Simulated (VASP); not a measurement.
# Mg3Zr7 in VASP: single point with LDA

Aim: the single point of Mg3Zr7 with LDA.

Everything below comes from runs of VASP 6.6.1. Logs are shortened: lines on timing, memory, paths and dates and some standing lists are left out, and cuts for length are marked.

## 1. The cell of the first run

The cell holds a slab with vacuum, 10 atoms: a = 4.481 Å, b = 4.481 Å, c = 25.961 Å, α = 90.00°, β = 90.00°, γ = 90.00°.

## 2. Single point, LDA

File INCAR:

```
SYSTEM = Mg3Zr7
ALGO     = Normal         ! electronic algorithm
DIPOL    = 0.5 0.5 0.494
EDIFF    = 1E-6           ! SCF threshold, eV
ENCUT    = 520            ! plane-wave cutoff, eV
GGA_COMPAT= .FALSE.      
IDIPOL   = 3            
ISIF     = 2              ! what is computed and relaxed
ISMEAR   = 0              ! smearing method
LASPH    = .TRUE.         ! aspherical terms in the spheres
LCHARG   = .FALSE.        ! write CHGCAR
LDIPOL   = .TRUE.       
LREAL    = .FALSE.        ! projectors in reciprocal space
LWAVE    = .FALSE.        ! write WAVECAR
NBANDS   = 56             ! bands
NELM     = 120            ! most SCF steps
NELMDL   = -8           
PREC     = Accurate       ! precision mode
SIGMA    = 0.1            ! smearing width, eV
```

File KPOINTS:

```
k-points
0
G
  6 6 1
  0 0 0
```

File POSCAR:

```
Mg3Zr7
1.0
    4.4806388800      0.0000000000      0.0000000000
    0.0000000000      4.4806388800      0.0000000000
    0.0000000000      0.0000000000     25.9612778822
Mg Zr
3 7
Direct
    0.0000000000      0.0000000000      0.3274106937
    0.0000000000      0.0000000000      0.4950443060
    0.0000000000      0.0000000000      0.6586929620
    0.5000000000      0.5000000000      0.3274106937
    0.5000000000      0.0000000000      0.4137053520
    0.0000000000      0.5000000000      0.4137053520
    0.5000000000      0.5000000000      0.4971169643
    0.5000000000      0.0000000000      0.5771765571
    0.0000000000      0.5000000000      0.5771765571
    0.5000000000      0.5000000000      0.6500512659
```

Potentials or basis: VASP PAW LDA potentials, release 64 (Mg, Zr_sv).

Started as:

```sh
> cat potpaw_LDA.64/Mg/POTCAR potpaw_LDA.64/Zr_sv/POTCAR > POTCAR
> mpirun -np 1 vasp_std > vasp.out
```

OUTCAR:

```text
SYSTEM = Mg3Zr7
   EDIFF = 1E-6
   ENCUT = 520
   ISIF = 2
   ISMEAR = 0
   LASPH = .TRUE.
   LREAL = .FALSE.
   NELM = 120
   NELMDL = -8
   PREC = Accurate

 ion  position               nearest neighbor table
   1  0.000  0.000  0.327-   4 3.17   4 3.17   4 3.17   4 3.17   6 3.17   6 3.17   5 3.17   5 3.17

   2  0.000  0.000  0.495-   5 3.08   6 3.08   6 3.08   5 3.08   8 3.09   9 3.09   9 3.09   8 3.09
                             7 3.17   7 3.17   7 3.17   7 3.17
   3  0.000  0.000  0.659-   8 3.08   9 3.08   9 3.08   8 3.08  10 3.18  10 3.18  10 3.18  10 3.18

   4  0.500  0.500  0.327-   1 3.17   1 3.17   1 3.17   1 3.17   5 3.17   6 3.17   6 3.17   5 3.17

   5  0.500  0.000  0.414-   2 3.08   2 3.08   7 3.12   7 3.12   6 3.17   6 3.17   6 3.17   6 3.17
                             1 3.17   4 3.17   1 3.17   4 3.17
   6  0.000  0.500  0.414-   2 3.08   2 3.08   7 3.12   7 3.12   5 3.17   5 3.17   5 3.17   5 3.17
                             4 3.17   1 3.17   1 3.17   4 3.17
   7  0.500  0.500  0.497-   8 3.06   9 3.06   8 3.06   9 3.06   5 3.12   5 3.12   6 3.12   6 3.12
                             2 3.17   2 3.17   2 3.17   2 3.17
   8  0.500  0.000  0.577-  10 2.93  10 2.93   7 3.06   7 3.06   3 3.08   3 3.08   2 3.09   2 3.09
                             9 3.17   9 3.17   9 3.17   9 3.17
   9  0.000  0.500  0.577-  10 2.93  10 2.93   7 3.06   7 3.06   3 3.08   3 3.08   2 3.09   2 3.09
                             8 3.17   8 3.17   8 3.17   8 3.17
  10  0.500  0.500  0.650-   8 2.93   9 2.93   8 2.93   9 2.93   3 3.18   3 3.18   3 3.18   3 3.18

  LATTYP: Found a simple tetragonal cell.
 ALAT       =     4.4806388800
 C/A-ratio  =     5.7941018184

  Lattice vectors:

 A1 = (   4.4806388800,   0.0000000000,   0.0000000000)
 A2 = (   0.0000000000,   4.4806388800,   0.0000000000)
 A3 = (   0.0000000000,   0.0000000000,  25.9612778822)

Analysis of symmetry for initial positions (statically):
=====================================================================
 Subroutine PRICEL returns:
 Original cell was already a primitive cell.

 Routine SETGRP: Setting up the symmetry group for a
 simple tetragonal supercell.

 Subroutine GETGRP returns: Found  8 space group operations
 (whereof  8 operations were pure point group operations)
 out of a pool of 16 trial point group operations.

The static configuration has the point symmetry C_4v.

Analysis of symmetry for dynamics (positions and initial velocities):
=====================================================================
 Subroutine PRICEL returns:
 Original cell was already a primitive cell.

 Routine SETGRP: Setting up the symmetry group for a
 simple tetragonal supercell.

 Subroutine GETGRP returns: Found  8 space group operations
 (whereof  8 operations were pure point group operations)
 out of a pool of 16 trial point group operations.

[... 123 lines left out ...]
  Fermi-wavevector in a.u.,A,eV,Ry     =   0.911634  1.722738 11.307474  0.831076
  Thomas-Fermi vector in A             =   2.035936
   LORBIT       =      0    0 simple, 1 ext, 2 COOP (PROOUT), +10 PAW based schemes
   GGA     = CA    functional components
   LHFCALC =     F    Hartree Fock is set to
   AEXX    =    0.0000 exact exchange contribution
   IVDW    =     0    specifies the selected vdW correction
   LEPSILON=     F    determine dielectric tensor
   LRPA    =     F    only Hartree local field effects (RPA)
 non-spin polarized calculation
 Gauss-broadening in eV      SIGMA  =   0.10
  energy-cutoff  :      520.00
  volume of cell :      521.20
 maximum number of plane-waves:     14069
 NGX is ok and might be reduce to    36
   NGX = 17   NGY = 17   NGZ = 97

 dipolmoment           0.000000      0.000000      0.864274 electrons x Angstroem

 number of electron      90.0000000 magnetization

 dipolmoment           0.000000      0.000000     -0.011017 electrons x Angstroem

 Free energy of the ion-electron system (eV)
  ---------------------------------------------------
  ext. energy  EPLUGINS =         0.00000000
  ---------------------------------------------------
  free energy    TOTEN  =       -66.87228020 eV

  energy without entropy =      -66.79873098  energy(sigma->0) =      -66.83550559

 E-fermi :   1.0793     XC(G=0):  -5.2519

 val. band max:        1.0469911224   @ k =   0.3333   0.1667   0.0000
 cond. band min:       1.1065147710   @ k =   0.3333   0.1667   0.0000
 fundamental gap:      0.0595236487
 Fermi energy:         1.0793085517

 k-point     1 :       0.0000    0.0000    0.0000
  band No.  band energies     occupation
      1     -47.7549      2.00000
      2     -47.3835      2.00000
      3     -47.1829      2.00000
      4     -47.0826      2.00000
      5     -47.0466      2.00000
      6     -46.9160      2.00000
[... 579 lines left out ...]
     55       2.4563      0.00000
     56       2.5878      0.00000

------------------------ aborting loop because EDIFF is reached ----------------------------------------

 vacuum level on the upper side and lower side of the slab       (xc-potential included)        -0.171        -0.070

  FORCE on cell =-STRESS in cart. coord.  units (eV):
  Direction    XX          YY          ZZ          XY          YZ          ZX
  --------------------------------------------------------------------------------------
  -------------------------------------------------------------------------------------
  Total       -5.7651437     -5.7651437     -4.3098020      0.0000000     -0.0000000      0.0000000
  in kB      -17.7220831    -17.7220831    -13.2483548      0.0000000     -0.0000000      0.0000000
  external PRESSURE =     -16.2308404 kB  Pullay stress =       0.0000000 kB

 VOLUME and BASIS-vectors are now :
 -----------------------------------------------------------------------------
  energy-cutoff  :      520.00
  volume of cell :      521.20
      direct lattice vectors                 reciprocal lattice vectors
     4.480638880  0.000000000  0.000000000     0.223182458  0.000000000  0.000000000
     0.000000000  4.480638880  0.000000000     0.000000000  0.223182458  0.000000000
     0.000000000  0.000000000 25.961277882     0.000000000  0.000000000  0.038518905

 POSITION                                       TOTAL-FORCE (eV/Angst)
 -----------------------------------------------------------------------------------
      0.00000      0.00000      8.50000         0.000000     -0.000000      0.247374
      0.00000      0.00000     12.85198         0.000000     -0.000000      0.009035
      0.00000      0.00000     17.10051         0.000000     -0.000000     -0.027328
      2.24032      2.24032      8.50000        -0.000000     -0.000000      1.630385
      2.24032      0.00000     10.74032         0.000000     -0.000000     -0.933014
      0.00000      2.24032     10.74032         0.000000      0.000000     -0.933014
      2.24032      2.24032     12.90579         0.000000     -0.000000     -0.014781
      2.24032      0.00000     14.98424         0.000000     -0.000000     -0.004023
      0.00000      2.24032     14.98424         0.000000     -0.000000     -0.004023
      2.24032      2.24032     16.87616         0.000000      0.000000      0.029389
 -----------------------------------------------------------------------------------
    total drift:                                0.000000      0.000000      0.000039

  FREE ENERGIE OF THE ION-ELECTRON SYSTEM (eV)
  ---------------------------------------------------
  free  energy   TOTEN  =       -66.8722801996 eV

  energy  without entropy=      -66.7987309820  energy(sigma->0) =      -66.83550559

 vacuum level on the upper side and lower side of the slab         4.376         4.478
```

OSZICAR:

```text
N       E                     dE             d eps       ncg     rms          rms(c)
DAV:   1     0.871200283936E+03    0.87120E+03   -0.44240E+04  1376   0.137E+03
DAV:   2     0.159838335251E+02   -0.85522E+03   -0.83700E+03  1312   0.399E+02
DAV:   3    -0.615110377014E+02   -0.77495E+02   -0.75721E+02  1800   0.844E+01
DAV:   4    -0.728391691569E+02   -0.11328E+02   -0.11214E+02  1912   0.310E+01
[... 27 lines left out ...]
DAV:  32    -0.668722600653E+02   -0.16660E-04   -0.12251E-06   960   0.251E-03    0.254E-03
DAV:  33    -0.668722746243E+02   -0.14559E-04   -0.19436E-06   984   0.369E-03    0.374E-04
DAV:  34    -0.668722778969E+02   -0.32726E-05   -0.22013E-07   864   0.122E-03    0.364E-04
DAV:  35    -0.668722795949E+02   -0.16981E-05   -0.14713E-07   816   0.855E-04    0.166E-04
DAV:  36    -0.668722801996E+02   -0.60466E-06   -0.92777E-08   840   0.539E-04
   1 F= -.66872280E+02 E0= -.66835506E+02  d E =-.735492E-01
```

Run time: 31 min. Hardware: 1 thread of Intel Xeon 8259CL, shared host; peak memory 0.55 GiB.

What came out:

```
Free energy            : -66.8723 eV
Largest force          : 1.630 eV/Å
Band gap on the k mesh : zero (bands 45 and 46 overlap by 0.51 eV)
```

Forces on the atoms (eV/Å):
```
Mg   0.000  0.000  0.247
Mg   0.000  0.000  0.009
Mg   0.000  0.000 -0.027
Zr   0.000  0.000  1.630
Zr   0.000  0.000 -0.933
Zr   0.000  0.000 -0.933
Zr   0.000  0.000 -0.015
Zr   0.000  0.000 -0.004
Zr   0.000  0.000 -0.004
Zr   0.000  0.000  0.029
```

The gap in the log of VASP goes by the Fermi energy; the results here count the filled bands.